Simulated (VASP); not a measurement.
# Hf2Si (P1) in VASP: notebook, part 2 of 2

VASP 6.6.1. Earlier steps stand in the parts before.

## Step 3: Single point, PBEsol

INCAR

```
SYSTEM = Hf2Si
PREC = Accurate
ENCUT = 520
EDIFF = 1E-7
ISMEAR = 0
SIGMA = 0.1
LREAL = .FALSE.
LASPH = .TRUE.
NELM = 60
ALGO = Normal
ISIF = 2
LWAVE = .FALSE.
LCHARG = .FALSE.
GGA = PS
NBANDS = 33
```

KPOINTS

```
regular mesh
0
G
  2 2 2
  0 0 0
```

POSCAR

```
Hf2Si
1.0
   -3.2558375624      3.2671089426      2.5817996185
    3.2696721442     -3.3036578502      2.6456923626
    3.2288684760      3.2766887639     -2.6281483337
Hf Si
4 2
Direct
    0.8375838124      0.6477639333      0.5011960718
    0.3444512279      0.8354640466      0.1810520348
    0.1611596586      0.3447014338      0.4963448871
    0.6450144328      0.1585558437      0.8048570565
    0.7609973863      0.7628270325      0.0135526970
    0.2570214359      0.2521287571     -0.0085572422
```

Potentials or basis: VASP PAW PBE potentials, release 64 (Hf_pv, Si).

Started as:

```
cat potpaw_PBE.64/Hf_pv/POTCAR potpaw_PBE.64/Si/POTCAR > POTCAR
mpirun -np 1 vasp_std > vasp.out
```

OUTCAR:

```text
SYSTEM = Hf2Si
   PREC = Accurate
   ENCUT = 520
   EDIFF = 1E-7
   ISMEAR = 0
   LREAL = .FALSE.
   LASPH = .TRUE.
   NELM = 60
   ISIF = 2
   GGA = PS

 ion  position               nearest neighbor table
   1  0.838  0.648  0.501-   6 2.77   6 2.78   5 2.79   5 2.80   3 2.90   3 3.06   3 3.21   4 3.26
                             4 3.28   2 3.32   2 3.36   2 3.46   4 3.47   2 3.49   4 3.53
   2  0.344  0.835  0.181-   5 2.72   6 2.77   5 2.78   6 2.86   4 2.87   4 3.13   4 3.15   3 3.31
                             3 3.31   1 3.32   1 3.36   3 3.44   1 3.46   1 3.49   3 3.51
   3  0.161  0.345  0.496-   5 2.70   6 2.77   6 2.81   5 2.83   1 2.90   1 3.06   1 3.21   2 3.31
                             2 3.31   4 3.33   4 3.35   4 3.42   2 3.44   2 3.51   4 3.53
   4  0.645  0.159  0.805-   6 2.68   5 2.80   2 2.87   6 2.87   5 2.88   2 3.13   2 3.15   1 3.26
                             1 3.28   3 3.33   3 3.35   3 3.42   1 3.47   3 3.53   1 3.53
   5  0.761  0.763  0.014-   6 2.60   6 2.64   3 2.70   2 2.72   2 2.78   1 2.79   1 2.80   4 2.80
                             3 2.83   4 2.88
   6  0.257  0.252  0.991-   5 2.60   5 2.64   4 2.68   2 2.77   1 2.77   3 2.77   1 2.78   3 2.81
                             2 2.86   4 2.87

  LATTYP: Found a triclinic cell.
 ALAT       =     6.4986202626
 B/A-ratio  =     1.4250319686
 C/A-ratio  =     0.8109021929
 COS(alpha) =     0.0007410821
 COS(beta)  =     0.6141158446
 COS(gamma) =     0.7075967541

  Lattice vectors:

 A1 = (  -6.4985406202,   0.0269690863,  -0.0175440289)
 A2 = (  -6.5255097066,   6.5707667928,  -0.0638927441)
 A3 = (  -3.2427030578,  -3.2401398563,  -2.5993436474)

Analysis of symmetry for initial positions (statically):
=====================================================================
 Subroutine PRICEL returns:
 Original cell was already a primitive cell.

 Routine SETGRP: Setting up the symmetry group for a
 triclinic supercell.

 Subroutine GETGRP returns: Found  1 space group operations
 (whereof  1 operations were pure point group operations)
 out of a pool of  2 trial point group operations.

The static configuration has the point symmetry C_1 .

Analysis of symmetry for dynamics (positions and initial velocities):
=====================================================================
 Subroutine PRICEL returns:
 Original cell was already a primitive cell.

 Routine SETGRP: Setting up the symmetry group for a
 triclinic supercell.

 Subroutine GETGRP returns: Found  1 space group operations
 (whereof  1 operations were pure point group operations)
 out of a pool of  2 trial point group operations.

The dynamic configuration has the point symmetry C_1 .

 Subroutine INISYM returns: Found  1 space group operations
 (whereof  1 operations are pure point group operations),
 and found     1 'primitive' translations

----------------------------------------------------------------------------------------

                                     Primitive cell

  volume of cell :     111.1417

  direct lattice vectors                    reciprocal lattice vectors
    -3.255837562  3.267108943  2.581799618     0.000120499  0.154179512  0.192373978
     3.269672144 -3.303657850  2.645692363     0.153373556  0.001984247  0.190904293
     3.228868476  3.276688764 -2.628148334     0.154515764  0.153457972  0.000664001

  length of vectors
     5.285846039  5.348326766  5.298060452     0.246534143  0.244891474  0.217772614

[... 49 lines left out ...]
  0.000000 -0.000000  0.500000      1.000000
  0.500000 -0.000000  0.500000      1.000000
  0.000000  0.500000  0.500000      1.000000
  0.500000  0.500000  0.500000      1.000000
   k-points           NKPTS =      8   k-points in BZ     NKDIM =      8   number of bands    NBANDS=     33
   number of dos      NEDOS =    301   number of ions     NIONS =      6
   total plane-waves  NPLWV =  64000
   dimension x,y,z NGX =    40 NGY =   40 NGZ =   40
   dimension x,y,z NGXF=    80 NGYF=   80 NGZF=   80
   ions per type =               4   2
   NGX,Y,Z   is equivalent  to a cutoff of  12.58, 12.43, 12.55 a.u.
   NGXF,Y,Z  is equivalent  to a cutoff of  25.16, 24.87, 25.10 a.u.
 SYSTEM =  Hf2Si
   PREC   = accura    normal or accurate (medium, high low for compatibility)
   ISTART =      0    job   : 0-new  1-cont  2-samecut
   ICHARG =      2    charge: 1-file 2-atom 10-const
   ISPIN  =      1    spin polarized calculation?
   LNONCOLLINEAR =      F non collinear calculations
   LSORBIT =      F    spin-orbit coupling
   LASPH  =      T    aspherical Exc in radial PAW
   ENCUT  =  520.0 eV  38.22 Ry    6.18 a.u.   9.83  9.94  9.85*2*pi/ulx,y,z
   NELM   =     60;   NELMIN=  2; NELMDL= -5     # of ELM steps
   EDIFF  = 0.1E-06   stopping-criterion for ELM
   LREAL  =      F    real-space projection
   EDIFFG = 0.1E-05   stopping-criterion for IOM
   NSW    =      0    number of steps for IOM
   IBRION =     -1    ionic relax: 0-MD 1-quasi-New 2-CG
   NFREE  =      0    steps in history (QN), initial steepest desc. (CG)
   ISIF   =      2    stress and relaxation
   ISYM   =      2    0-nonsym 1-usesym 2-fastsym
   POTIM  = 0.5000    time-step for ionic-motion
   TEBEG  =    0.0;   TEEND  =   0.0 temperature during run
   PSTRESS=    0.0 pullay stress
   NELECT =      48.0000    total number of electrons
   NUPDOWN=      -1.0000    fix difference up-down
   EMIN   =  10.00;   EMAX   =-10.00  energy-range for DOS
   EFERMI =   0.00;   METHOD = LEGACY
   ISMEAR =     0;   SIGMA  =   0.10  broadening in eV -4-tet -1-fermi 0-gaus
   EFERMI_NEDOS =   21; number of points for ismear=-14 and -15
   IALGO  =     38    algorithm
   IMIX   =      4    mixing-type and parameters
     AMIX     =   0.40;   BMIX     =  1.00
     AMIX_MAG =   1.60;   BMIX_MAG =  1.00
  volume/ion in A,a.u.               =      18.52       125.00
  Fermi-wavevector in a.u.,A,eV,Ry     =   1.237455  2.338452 20.834544  1.531296
  Thomas-Fermi vector in A             =   2.372022
   LORBIT       =      0    0 simple, 1 ext, 2 COOP (PROOUT), +10 PAW based schemes
   GGA     = PS    functional components
   LHFCALC =     F    Hartree Fock is set to
   AEXX    =    0.0000 exact exchange contribution
   IVDW    =     0    specifies the selected vdW correction
   LEPSILON=     F    determine dielectric tensor
   LRPA    =     F    only Hartree local field effects (RPA)
 non-spin polarized calculation
 Gauss-broadening in eV      SIGMA  =   0.10
  energy-cutoff  :      520.00
  volume of cell :      111.14
 maximum number of plane-waves:      3020
 NGX is ok and might be reduce to    40
   NGX = 19   NGY = 19   NGZ = 19

 number of electron      48.0000001 magnetization

 Free energy of the ion-electron system (eV)
  ---------------------------------------------------
  ext. energy  EPLUGINS =         0.00000000
  ---------------------------------------------------
  free energy    TOTEN  =       -57.86619087 eV

  energy without entropy =      -57.84147316  energy(sigma->0) =      -57.85383201

 E-fermi :   6.0134     XC(G=0): -11.6318

 val. band max:        5.9855834994   @ k =   0.5000   0.5000   0.5000
 cond. band min:       6.0726627224   @ k =   0.5000  -0.0000   0.0000
 fundamental gap:      0.0870792230
 Fermi energy:         6.0133657455

 k-point     1 :       0.0000    0.0000    0.0000
  band No.  band energies     occupation
      1     -24.3420      2.00000
      2     -24.2809      2.00000
      3     -24.2027      2.00000
      4     -24.1713      2.00000
      5     -24.1371      2.00000
      6     -24.0969      2.00000
[... 277 lines left out ...]
     32      10.4576      0.00000
     33      10.8035      0.00000

------------------------ aborting loop because EDIFF is reached ----------------------------------------

  FORCE on cell =-STRESS in cart. coord.  units (eV):
  Direction    XX          YY          ZZ          XY          YZ          ZX
  --------------------------------------------------------------------------------------
  -------------------------------------------------------------------------------------
  Total       -1.9543187     -4.4270961      0.2402313      0.2346498      1.1651581     -0.5966396
  in kB      -28.1727258    -63.8193563      3.4630840      3.3826234     16.7964823     -8.6009332
  external PRESSURE =     -29.5096661 kB  Pullay stress =       0.0000000 kB

 VOLUME and BASIS-vectors are now :
 -----------------------------------------------------------------------------
  energy-cutoff  :      520.00
  volume of cell :      111.14
      direct lattice vectors                 reciprocal lattice vectors
    -3.255837562  3.267108943  2.581799618     0.000120499  0.154179512  0.192373978
     3.269672144 -3.303657850  2.645692363     0.153373556  0.001984247  0.190904293
     3.228868476  3.276688764 -2.628148334     0.154515764  0.153457972  0.000664001

 POSITION                                       TOTAL-FORCE (eV/Angst)
 -----------------------------------------------------------------------------------
      1.00924      2.23875      2.55904         0.151908     -0.106726      0.219663
      2.19481     -1.04148      2.62385         0.293077     -0.539978      0.055339
      2.20498      1.01412      0.02359         0.090704      0.170183      0.099024
      1.01714      4.22078     -0.03050        -0.416497      0.887278      0.194474
      0.06027      0.01055      3.94733        -0.538450     -0.329678      0.023442
      3.18880      3.25542     -1.27503         0.419258     -0.081078     -0.591942
 -----------------------------------------------------------------------------------
    total drift:                               -0.000005      0.000062     -0.000077

  FREE ENERGIE OF THE ION-ELECTRON SYSTEM (eV)
  ---------------------------------------------------
  free  energy   TOTEN  =       -57.8661908704 eV

  energy  without entropy=      -57.8414731577  energy(sigma->0) =      -57.85383201
```

OSZICAR:

```text
N       E                     dE             d eps       ncg     rms          rms(c)
DAV:   1     0.177308846501E+03    0.17731E+03   -0.25338E+04   528   0.137E+03
DAV:   2    -0.501368559250E+02   -0.22745E+03   -0.21783E+03   641   0.328E+02
DAV:   3    -0.602935968567E+02   -0.10157E+02   -0.95941E+01   688   0.451E+01
DAV:   4    -0.604568115161E+02   -0.16321E+00   -0.16234E+00   672   0.624E+00
DAV:   5    -0.604597782475E+02   -0.29667E-02   -0.29637E-02   672   0.773E-01    0.974E+01
DAV:   6    -0.582577819943E+02    0.22020E+01   -0.47231E+00   626   0.835E+00    0.592E+01
DAV:   7    -0.579359833271E+02    0.32180E+00   -0.28982E+00   645   0.748E+00    0.598E+00
DAV:   8    -0.578745066716E+02    0.61477E-01   -0.29578E-01   653   0.248E+00    0.225E+00
DAV:   9    -0.578685923916E+02    0.59143E-02   -0.65296E-02   688   0.133E+00    0.896E-01
DAV:  10    -0.578662478135E+02    0.23446E-02   -0.11313E-02   711   0.584E-01    0.375E-01
DAV:  11    -0.578661967235E+02    0.51090E-04   -0.15144E-03   656   0.183E-01    0.147E-01
DAV:  12    -0.578661947583E+02    0.19652E-05   -0.67121E-05   655   0.420E-02    0.405E-02
DAV:  13    -0.578661911022E+02    0.36561E-05   -0.74113E-06   664   0.131E-02    0.202E-02
DAV:  14    -0.578661906903E+02    0.41189E-06   -0.14703E-06   680   0.778E-03    0.599E-03
DAV:  15    -0.578661908519E+02   -0.16164E-06   -0.20419E-07   543   0.223E-03    0.325E-03
DAV:  16    -0.578661908704E+02   -0.18492E-07   -0.14211E-08   445   0.842E-04
   1 F= -.57866191E+02 E0= -.57853832E+02  d E =-.247177E-01
```

stdout:

```text
POSCAR found type information on POSCAR HfSi
 POSCAR found :  2 types and       6 ions
 scaLAPACK will be used
 -----------------------------------------------------------------------------
|                                                                             |
|                                                                             |
|     You enforced a specific xc type in the INCAR file but a different       |
|     I HOPE YOU KNOW WHAT YOU ARE DOING!                                     |
|                                                                             |
 -----------------------------------------------------------------------------

 LDA part: xc-table for (Slater+PW92), standard interpolation
 POSCAR, INCAR and KPOINTS ok, starting setup
 FFT: planning ... GRIDC
 FFT: planning ... GRID_SOFT
 FFT: planning ... GRID
 WAVECAR not read
 entering main loop
```

It took 20 s on 1 thread of Intel Xeon 6975P-C (Granite Rapids), shared host; peak memory 0.23 GiB.

Results:

* Free energy: -57.8662 eV
* Pressure: -3.0 GPa
* Largest force: 0.999 eV/Å
* Band gap on the k mesh: zero (bands 24 and 25 overlap by 0.27 eV)

Forces in eV/Å, atoms in the order of the input:
```
Hf   0.152 -0.107  0.220
Hf   0.293 -0.540  0.055
Hf   0.091  0.170  0.099
Hf  -0.416  0.887  0.194
Si  -0.538 -0.330  0.023
Si   0.419 -0.081 -0.592
```

Levels at points of the mesh, in eV from the Fermi level:
| k point | band 22 | band 23 | band 24 | band 25 | band 26 | band 27 |
| --- | --- | --- | --- | --- | --- | --- |
| (0.00, 0.00, 0.00) | -1.25 | -1.08 | -0.90 | 1.71 | 1.96 | 2.15 |
| (0.50, 0.00, 0.00) | -0.79 | -0.68 | -0.60 | 0.06 | 0.16 | 1.90 |
| (0.00, 0.50, 0.00) | -0.75 | -0.57 | -0.55 | 0.06 | 0.19 | 1.75 |
| (0.50, 0.50, 0.00) | -1.16 | -0.75 | -0.42 | 1.06 | 1.49 | 1.56 |
| (0.00, 0.00, 0.50) | -1.16 | -0.74 | -0.41 | 1.17 | 1.33 | 1.54 |
| (0.50, 0.00, 0.50) | -0.78 | -0.63 | -0.50 | -0.07 | 0.09 | 1.99 |
| (0.00, 0.50, 0.50) | -0.73 | -0.66 | -0.58 | 0.19 | 0.30 | 1.65 |
| (0.50, 0.50, 0.50) | -0.45 | -0.03 | 0.20 | 0.27 | 0.45 | 1.27 |

Caveat: the k points lie up to 0.76 Å⁻¹ apart; the PAW data sets were made with another functional, which shifts forces and pressure a little; spin-orbit coupling is left out, which moves the levels of the heavy elements.

The gap in the log of VASP goes by the Fermi energy; the results here count the filled bands.